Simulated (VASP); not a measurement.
## Ba16C (a cell with a defect): single point with PBE

Ba16C (a cell with a defect):

```
CELL_PARAMETERS angstrom
10.04000 0.00000 0.00000
0.00000 10.04000 0.00000
0.00000 0.00000 10.04000
ATOMIC_POSITIONS crystal
Ba 0.99436 0.00016 0.00769
Ba 0.51107 0.00021 0.98857
Ba 0.01262 0.50022 0.00975
Ba 0.99436 0.00016 0.49231
Ba 0.27186 0.26188 0.25000
Ba 0.47784 0.50010 0.01181
Ba 0.51107 0.00021 0.51143
Ba 0.73759 0.25980 0.25000
Ba 0.01262 0.50022 0.49026
Ba 0.27203 0.73845 0.25000
Ba 0.23887 0.23871 0.75000
Ba 0.47784 0.50010 0.48819
Ba 0.73753 0.74051 0.25000
Ba 0.75562 0.25793 0.75000
Ba 0.23891 0.76167 0.75000
Ba 0.75551 0.74236 0.75000
C 0.37474 0.50012 0.25000
```

- Program: VASP 6.6.1
- Task: single point
- Functional: PBE
- Potentials or basis: VASP PAW PBE potentials, release 64 (Ba_sv, C)
- Cutoff: 520 eV
- k mesh: 2 × 2 × 2
- Occupations: gaussian, width 0.05 eV
- Spin: no spin polarisation

```
Pressure               : 0.2 GPa
Largest force          : 0.213 eV/Å
Band gap on the k mesh : zero (bands 82 and 83 overlap by 0.42 eV)
```

Forces on the atoms (eV/Å):
```
Ba  -0.003  0.000  0.011
Ba   0.005  0.000  0.001
Ba  -0.013  0.000  0.012
Ba  -0.003  0.000 -0.011
Ba  -0.113 -0.181  0.000
Ba   0.115  0.000 -0.178
Ba   0.005  0.000 -0.001
Ba   0.012  0.013  0.000
Ba  -0.013  0.000 -0.012
Ba  -0.114  0.180  0.000
Ba  -0.006  0.001  0.000
Ba   0.115  0.000  0.178
Ba   0.012 -0.012  0.000
Ba   0.002  0.011  0.000
Ba  -0.005 -0.001  0.000
Ba   0.003 -0.010  0.000
C    0.001 -0.001  0.000
```

Stress tensor (GPa, compression positive):
```
0.02 0.00 0.00
0.00 0.32 0.00
0.00 0.00 0.32
```

Levels at points of the mesh, in eV from the Fermi level:
| k point | band 80 | band 81 | band 82 | band 83 | band 84 | band 85 |
| --- | --- | --- | --- | --- | --- | --- |
| (0.00, 0.00, 0.00) | -0.32 | -0.32 | -0.07 | -0.02 | 0.49 | 0.51 |
| (0.50, 0.00, 0.00) | -0.27 | -0.24 | -0.16 | 0.08 | 0.08 | 0.17 |
| (0.00, 0.50, 0.00) | -0.27 | -0.21 | -0.19 | -0.13 | -0.08 | 0.28 |
| (0.00, 0.00, 0.50) | -0.27 | -0.21 | -0.19 | -0.13 | -0.08 | 0.28 |
| (0.50, 0.50, 0.00) | -0.19 | -0.13 | -0.06 | 0.01 | 0.18 | 0.23 |
| (0.00, 0.50, 0.50) | -0.21 | -0.15 | -0.03 | -0.03 | 0.14 | 0.23 |
| (0.50, 0.00, 0.50) | -0.19 | -0.13 | -0.06 | 0.01 | 0.18 | 0.23 |
| (0.50, 0.50, 0.50) | 0.22 | 0.24 | 0.29 | 0.31 | 0.31 | 0.33 |

Run time: 25 min on 1 thread of Oxide Virtual Turin-like Processor, on a shared host, peak memory 1.2 GiB.

Caveat: spin-orbit coupling is left out, which moves the levels of the heavy elements.
